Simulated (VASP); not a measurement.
# Ta4S in VASP: notebook

The runs below take Ta4S through relaxation of the atoms, with PBE.

All numbers are computed with VASP 6.6.1; they aren't measurements. Logs are shortened: lines on timing, memory, paths and dates and some standing lists are left out, and cuts for length are marked.

## (1) The cell of the first run

The cell holds a slab with vacuum, 5 atoms: a = 3.319 Å, b = 3.319 Å, c = 20.300 Å, α = 90.00°, β = 90.00°, γ = 90.00°.

## (2) Relaxation of the atoms, PBE

Input file INCAR:

```
PREC = Accurate
ENCUT = 520
EDIFF = 1E-7
ISMEAR = 0
SIGMA = 0.1
LREAL = F
LASPH = T
NELM = 60
ALGO = Fast
ISIF = 2
LWAVE = F
LCHARG = F
LDIPOL = T
IDIPOL = 3
DIPOL = 0.5 0.5 0.362
GGA = PE
IBRION = 2
NSW = 36
EDIFFG = -0.025
```

Input file KPOINTS:

```
Automatic mesh
0
Gamma
  8 8 1
```

Input file POSCAR:

```
Ta4S
1.0
    3.3189671341      0.0000000000      0.0000000000
    0.0000000000      3.3189671341      0.0000000000
    0.0000000000      0.0000000000     20.2996559613
Ta S
4 1
Selective dynamics
Direct
    0.5000000000      0.5000000000      0.1970476745  F F F
    0.0000000000      0.0000000000      0.2787970189  F F F
    0.5000000000      0.5000000000      0.3599139055  F F F
    0.0000000000      0.0000000000      0.4334879359  F F F
    0.0000000000      0.2500000000      0.5389084417  F F T
```

Potentials or basis: VASP PAW PBE potentials, release 64 (Ta_pv, S).

On the command line:

```sh
> cat potpaw_PBE.64/Ta_pv/POTCAR potpaw_PBE.64/S/POTCAR > POTCAR
> mpirun -np 1 vasp_std > vasp.out
```

OUTCAR:

```text
PREC = Accurate
   ENCUT = 520
   EDIFF = 1E-7
   ISMEAR = 0
   LREAL = F
   LASPH = T
   NELM = 60
   ISIF = 2
   GGA = PE
   IBRION = 2
   NSW = 36
   EDIFFG = -0.025

 ion  position               nearest neighbor table
   1  0.500  0.500  0.197-   2 2.87   2 2.87   2 2.87   2 2.87   3 3.31
   2  0.000  0.000  0.279-   3 2.87   3 2.87   3 2.87   3 2.87   1 2.87   1 2.87   1 2.87   1 2.87
                             4 3.14
   3  0.500  0.500  0.360-   4 2.78   4 2.78   4 2.78   4 2.78   2 2.87   2 2.87   2 2.87   2 2.87
                             1 3.31
   4  0.000  0.000  0.433-   5 2.30   3 2.78   3 2.78   3 2.78   3 2.78   2 3.14
   5  0.000  0.250  0.539-   4 2.30

  LATTYP: Found a simple tetragonal cell.
 ALAT       =     3.3189671341
 C/A-ratio  =     6.1162569984

  Lattice vectors:

 A1 = (   3.3189671341,   0.0000000000,   0.0000000000)
 A2 = (   0.0000000000,   3.3189671341,   0.0000000000)
 A3 = (   0.0000000000,   0.0000000000,  20.2996559613)

Analysis of symmetry for initial positions (statically):
=====================================================================
 Subroutine PRICEL returns:
 Original cell was already a primitive cell.

 Routine SETGRP: Setting up the symmetry group for a
 simple tetragonal supercell.

 Subroutine GETGRP returns: Found  2 space group operations
 (whereof  2 operations were pure point group operations)
 out of a pool of 16 trial point group operations.

The static configuration has the point symmetry C_1h.

Analysis of symmetry for dynamics (positions and initial velocities):
=====================================================================
 Subroutine PRICEL returns:
 Original cell was already a primitive cell.

 Routine SETGRP: Setting up the symmetry group for a
 simple tetragonal supercell.

 Subroutine GETGRP returns: Found  2 space group operations
 (whereof  2 operations were pure point group operations)
 out of a pool of 16 trial point group operations.

The dynamic configuration has the point symmetry C_1h.

Analysis of constrained symmetry for selective dynamics:
=====================================================================
 Subroutine PRICEL returns:
 Original cell was already a primitive cell.

 Routine SETGRP: Setting up the symmetry group for a
 simple tetragonal supercell.

 Subroutine GETGRP returns: Found  2 space group operations
 (whereof  2 operations were pure point group operations)
 out of a pool of 16 trial point group operations.

The constrained configuration has the point symmetry C_1h.

 Subroutine INISYM returns: Found  2 space group operations
 (whereof  2 operations are pure point group operations),
 and found     1 'primitive' translations

----------------------------------------------------------------------------------------

                                     Primitive cell

  volume of cell :     223.6117

  direct lattice vectors                    reciprocal lattice vectors
     3.318967134  0.000000000  0.000000000     0.301298555  0.000000000  0.000000000
     0.000000000  3.318967134  0.000000000     0.000000000  0.301298555  0.000000000
     0.000000000  0.000000000 20.299655961     0.000000000  0.000000000  0.049261919

  length of vectors
     3.318967134  3.318967134 20.299655961     0.301298555  0.301298555  0.049261919

  position of ions in fractional coordinates (direct lattice)
     0.500000000  0.500000000  0.197047674
     0.000000000  0.000000000  0.278797019
     0.500000000  0.500000000  0.359913906
     0.000000000  0.000000000  0.433487936
     0.000000000  0.250000000  0.538908442

  ion indices of the primitive-cell ions
   primitive index   ion index
                 1           1
                 2           2
                 3           3
                 4           4
                 5           5

----------------------------------------------------------------------------------------

 KPOINTS: Automatic mesh

Automatic generation of k-mesh.
 Grid dimensions read from file:
 generate k-points for:    8    8    1

 Generating k-lattice:

  Cartesian coordinates                     Fractional coordinates (reciprocal lattice)
     0.037662319  0.000000000  0.000000000     0.125000000  0.000000000  0.000000000
     0.000000000  0.037662319  0.000000000     0.000000000  0.125000000  0.000000000
     0.000000000  0.000000000  0.049261919     0.000000000  0.000000000  1.000000000

  Length of vectors
     0.037662319  0.037662319  0.049261919

  Shift w.r.t. Gamma in fractional coordinates (k-lattice)
     0.000000000  0.000000000  0.000000000

 Subroutine IBZKPT returns following result:
 ===========================================

 Found     25 irreducible k-points:

 Following reciprocal coordinates:
            Coordinates               Weight
  0.000000  0.000000  0.000000      1.000000
  0.125000  0.000000  0.000000      2.000000
  0.000000  0.125000  0.000000      2.000000
  0.250000  0.000000  0.000000      2.000000
  0.000000  0.250000  0.000000      2.000000
  0.375000  0.000000  0.000000      2.000000
[... 16 lines left out ...]
  0.500000  0.375000  0.000000      2.000000
 -0.375000  0.500000  0.000000      2.000000
   k-points           NKPTS =     25   k-points in BZ     NKDIM =     25   number of bands    NBANDS=     30
   number of dos      NEDOS =    301   number of ions     NIONS =      5
   total plane-waves  NPLWV = 125440
   dimension x,y,z NGX =    28 NGY =   28 NGZ =  160
   dimension x,y,z NGXF=    56 NGYF=   56 NGZF=  320
   ions per type =               4   1
   NGX,Y,Z   is equivalent  to a cutoff of  14.03, 14.03, 13.10 a.u.
   NGXF,Y,Z  is equivalent  to a cutoff of  28.05, 28.05, 26.21 a.u.
 SYSTEM =  unknown system
   PREC   = accura    normal or accurate (medium, high low for compatibility)
   ISTART =      0    job   : 0-new  1-cont  2-samecut
   ICHARG =      2    charge: 1-file 2-atom 10-const
   ISPIN  =      1    spin polarized calculation?
   LNONCOLLINEAR =      F non collinear calculations
   LSORBIT =      F    spin-orbit coupling
   LASPH  =      T    aspherical Exc in radial PAW
   ENCUT  =  520.0 eV  38.22 Ry    6.18 a.u.   6.17  6.17 37.74*2*pi/ulx,y,z
   NELM   =     60;   NELMIN=  2; NELMDL= -5     # of ELM steps
   EDIFF  = 0.1E-06   stopping-criterion for ELM
   LREAL  =      F    real-space projection
   EDIFFG = -.3E-01   stopping-criterion for IOM
   NSW    =     36    number of steps for IOM
   IBRION =      2    ionic relax: 0-MD 1-quasi-New 2-CG
   NFREE  =      1    steps in history (QN), initial steepest desc. (CG)
   ISIF   =      2    stress and relaxation
   ISYM   =      2    0-nonsym 1-usesym 2-fastsym
   POTIM  = 0.5000    time-step for ionic-motion
   TEBEG  =    0.0;   TEEND  =   0.0 temperature during run
   PSTRESS=    0.0 pullay stress
   NELECT =      50.0000    total number of electrons
   NUPDOWN=      -1.0000    fix difference up-down
   EMIN   =  10.00;   EMAX   =-10.00  energy-range for DOS
   EFERMI =   0.00;   METHOD = LEGACY
   ISMEAR =     0;   SIGMA  =   0.10  broadening in eV -4-tet -1-fermi 0-gaus
   EFERMI_NEDOS =   21; number of points for ismear=-14 and -15
   IALGO  =     68    algorithm
   IMIX   =      4    mixing-type and parameters
     AMIX     =   0.40;   BMIX     =  1.00
     AMIX_MAG =   1.60;   BMIX_MAG =  1.00
  volume/ion in A,a.u.               =      44.72       301.80
  Fermi-wavevector in a.u.,A,eV,Ry     =   0.993650  1.877726 13.433572  0.987340
  Thomas-Fermi vector in A             =   2.125546
   LORBIT       =      0    0 simple, 1 ext, 2 COOP (PROOUT), +10 PAW based schemes
   GGA     = PE    functional components
   LHFCALC =     F    Hartree Fock is set to
   AEXX    =    0.0000 exact exchange contribution
   IVDW    =     0    specifies the selected vdW correction
   LEPSILON=     F    determine dielectric tensor
   LRPA    =     F    only Hartree local field effects (RPA)
 conjugate gradient relaxation of ions
 non-spin polarized calculation
 RMM-DIIS sequential band-by-band and
 Gauss-broadening in eV      SIGMA  =   0.10
  energy-cutoff  :      520.00
  volume of cell :      223.61
 maximum number of plane-waves:      6059
 NGX is ok and might be reduce to    28

 dipolmoment           0.000000      0.000000     -0.003147 electrons x Angstroem

--------------------------------------- Ionic step        1  -------------------------------------------

 number of electron      49.9999996 magnetization

 Free energy of the ion-electron system (eV)
  ---------------------------------------------------
  ext. energy  EPLUGINS =         0.00000000
  ---------------------------------------------------
  free energy    TOTEN  =       -48.80017879 eV

  energy without entropy =      -48.77703487  energy(sigma->0) =      -48.78860683

------------------------ aborting loop because EDIFF is reached ----------------------------------------

  FORCE on cell =-STRESS in cart. coord.  units (eV):
  Direction    XX          YY          ZZ          XY          YZ          ZX
  --------------------------------------------------------------------------------------
  -------------------------------------------------------------------------------------
  Total       -2.0266528     -3.6388963     -0.1508714      0.0000000      0.8251553      0.0000000
  in kB      -14.5209607    -26.0726804     -1.0809934      0.0000000      5.9122347      0.0000000
  external PRESSURE =     -13.8915448 kB  Pullay stress =       0.0000000 kB
[... 63 lines left out ...]
  energy  without entropy=      -48.7975891388  energy(sigma->0) =      -48.80890726

--------------------------------------- Ionic step        3  -------------------------------------------

 number of electron      49.9999996 magnetization

 dipolmoment           0.000000      0.000000      0.129349 electrons x Angstroem

 Free energy of the ion-electron system (eV)
  ---------------------------------------------------
  ext. energy  EPLUGINS =         0.00000000
  ---------------------------------------------------
  free energy    TOTEN  =       -48.82400416 eV

  energy without entropy =      -48.80164106  energy(sigma->0) =      -48.81282261

 E-fermi :  -0.6093     XC(G=0):  -5.9736

 val. band max:       -0.6427404536   @ k =  -0.2500   0.5000   0.0000
 cond. band min:      -0.6036568542   @ k =   0.2500   0.0000   0.0000
 fundamental gap:      0.0390835994
 Fermi energy:        -0.6092991342

 k-point     1 :       0.0000    0.0000    0.0000
  band No.  band energies     occupation
      1     -35.5634      2.00000
      2     -35.3877      2.00000
      3     -35.3806      2.00000
      4     -34.7668      2.00000
      5     -34.7389      2.00000
      6     -34.7283      2.00000
[... 781 lines left out ...]
     29       1.4476      0.00000
     30       1.6657      0.00000

 [... further k-points ...]

------------------------ aborting loop because EDIFF is reached ----------------------------------------

 vacuum level on the upper side and lower side of the slab       (xc-potential included)         0.862        -1.273

  FORCE on cell =-STRESS in cart. coord.  units (eV):
  Direction    XX          YY          ZZ          XY          YZ          ZX
  --------------------------------------------------------------------------------------
  -------------------------------------------------------------------------------------
  Total       -1.6029420     -3.1892295      1.5700780      0.0000000      1.3895028      0.0000000
  in kB      -11.4850744    -22.8508192     11.2496037      0.0000000      9.9557828      0.0000000
  external PRESSURE =      -7.6954300 kB  Pullay stress =       0.0000000 kB

 VOLUME and BASIS-vectors are now :
 -----------------------------------------------------------------------------
  energy-cutoff  :      520.00
  volume of cell :      223.61
      direct lattice vectors                 reciprocal lattice vectors
     3.318967134  0.000000000  0.000000000     0.301298555  0.000000000  0.000000000
     0.000000000  3.318967134  0.000000000     0.000000000  0.301298555  0.000000000
     0.000000000  0.000000000 20.299655961     0.000000000  0.000000000  0.049261919
[... 11 lines left out ...]
  FREE ENERGIE OF THE ION-ELECTRON SYSTEM (eV)
  ---------------------------------------------------
  free  energy   TOTEN  =       -48.8240041603 eV

  energy  without entropy=      -48.8016410595  energy(sigma->0) =      -48.81282261

 reached required accuracy - stopping structural energy minimisation

 vacuum level on the upper side and lower side of the slab         5.337         3.144
```

It took 13 min on 1 thread of Oxide Virtual Turin-like, shared host; peak memory 0.41 GiB.

What came out:

* Free energy: -48.8240 eV
* Energy gained by relaxing: 4.8 meV/atom
* Ionic steps: 3
* Band gap on the k mesh: zero (bands 25 and 26 overlap by 0.90 eV)

Step by step:
```csv
step,energy change (eV),largest force on free atoms (eV/Å),pressure (GPa)
1,0.0000,0.7600,-1.39
2,-0.0200,0.3197,-1.02
3,-0.0238,0.0003,-0.77
```

Final structure:
```
Ta S
1.0
     3.31897    0.00000    0.00000
     0.00000    3.31897    0.00000
     0.00000    0.00000   20.29966
Ta S
4 1
Direct
  0.50000 0.50000 0.19705
  0.00000 0.00000 0.27880
  0.50000 0.50000 0.35991
  0.00000 0.00000 0.43349
  0.00000 0.25000 0.53596
```

Caveat: spin-orbit coupling is left out, which moves the levels of the heavy elements.

## (3) Relaxation of the atoms, PBE

Input file INCAR:

```
SYSTEM = Ta4S
ALGO = Fast
DIPOL = 0.5 0.5 0.360
EDIFF = 1E-6
EDIFFG = -0.025
ENCUT = 520
GGA = PE
IBRION = 2
IDIPOL = 3
ISIF = 2
ISMEAR = 0
LASPH = .TRUE.
LCHARG = .FALSE.
LDIPOL = .TRUE.
LREAL = .FALSE.
LWAVE = .FALSE.
NELM = 80
NSW = 36
PREC = Accurate
SIGMA = 0.1
```

Input file KPOINTS:

```
k-points
0
G
  8 8 1
  0 0 0
```

POSCAR, as its differences from that of step 2:

```diff
@@ -13,2 +13,2 @@
     0.0000000000      0.0000000000      0.4334879359  F F F
-    0.0000000000      0.2500000000      0.5389084417  F F T
+    0.0000000000      0.3750000000      0.5300412964  F F T
```

Potentials or basis: VASP PAW PBE potentials, release 64 (Ta_pv, S).

On the command line:

```sh
> cat potpaw_PBE.64/Ta_pv/POTCAR potpaw_PBE.64/S/POTCAR > POTCAR
> mpirun -np 1 vasp_std > vasp.out
```

It took 13 min on 1 thread of Oxide Virtual Turin-like, shared host; peak memory 0.42 GiB.

It converged, with:

```
Free energy               : -49.1855 eV
Energy gained by relaxing : 6.9 meV/atom
Ionic steps               : 3
Band gap on the k mesh    : zero (bands 25 and 26 overlap by 0.75 eV)
```

The path:
```tsv
step	energy change (eV)	largest force on free atoms (eV/Å)	pressure (GPa)
1	0.0000	0.8707	-1.31
2	-0.0273	0.4183	-0.91
3	-0.0345	0.0031	-0.56
```

Final structure:
```
Ta S
1.0
     3.31897    0.00000    0.00000
     0.00000    3.31897    0.00000
     0.00000    0.00000   20.29966
Ta S
4 1
Direct
  0.50000 0.50000 0.19705
  0.00000 0.00000 0.27880
  0.50000 0.50000 0.35991
  0.00000 0.00000 0.43349
  0.00000 0.37500 0.52632
```

Levels at points of the mesh, in eV from the Fermi level:
```csv
k point,band 21,band 22,band 23,band 24,band 25,band 26,band 27,band 28,band 29,band 30
"(0.00, 0.00, 0.00)",-0.67,-0.62,-0.12,0.39,0.40,0.48,0.59,0.97,1.04,1.73
"(0.50, 0.00, 0.00)",-1.36,-0.97,-0.80,-0.15,0.17,0.21,0.83,1.10,1.15,1.85
"(0.00, 0.50, 0.00)",-1.39,-1.17,-0.85,-0.42,0.23,0.25,0.98,1.18,1.24,2.11
"(0.50, 0.50, 0.00)",-1.74,-1.52,-1.26,-0.98,-0.32,-0.01,1.82,2.08,2.38,2.47
```

Caveat: spin-orbit coupling is left out, which moves the levels of the heavy elements.

The gap in the log of VASP goes by the Fermi energy; the results here count the filled bands.